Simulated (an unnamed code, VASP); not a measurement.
## CoO: VASP beside the unnamed code

```
Co O
1.0
     1.60222    0.92504    2.56647
    -1.60222    0.92504    2.56647
     0.00000   -1.85008    2.56647
Co O
1 1
Direct
  0.99898 0.99898 0.99898
  0.75102 0.75102 0.75102
```

Alike in both runs: task single point; functional PBEsol; dispersion D4; k mesh 10 × 10 × 10; occupations gaussian, width 0.02 eV; collinear spin; Hubbard terms Co d U = 7.0 eV.

|  | VASP | unnamed code |
| --- | --- | --- |
| version | VASP 6.6.1 | unnamed code |
| potentials or method | VASP PAW PBE potentials, release 64 (Co_sv, O) | PseudoDojo stringent (PBEsol files) |
| plane-wave cutoff (eV) | 700 | 1415 |
| valence electrons in the cell | 23 | 23 |

|  | VASP | unnamed code | unnamed code less VASP |
| --- | --- | --- | --- |
| gap on the k mesh at the Fermi level (eV) | 0.70 | 0.71 | +0.009 |
| least direct gap on the mesh (eV) | 0.70 | 0.71 | +0.009 |
| net moment per atom (μB) | 1.50 | 1.50 | 0.000 |
| size of the moment on the site where the two differ most (μB) | 2.71 | 2.49 | -0.224 |

VASP's potentials were made for PBE, not for PBEsol. Site moments also hang on the region over which each program counts them. The programs project onto different local orbitals, so the same U acts differently, and such runs can settle in different states.

Noted on the unnamed code's run: the magnetic or orbital state may not be the lowest.

Run times:

- unnamed code: 40 s of wall time on 1 thread of an AMD EPYC 7B13 (Zen 3), started by `dft run input.yaml --threads 1 --pin off --max-ram 2560MiB --backend cpu --events-out ev --progress --plain --runs-dir out`.

Each time is that of a single run on a shared host, so it is rough. A time includes anything else that the run computed. The unnamed code was a development build. These times show the scale of the cost.
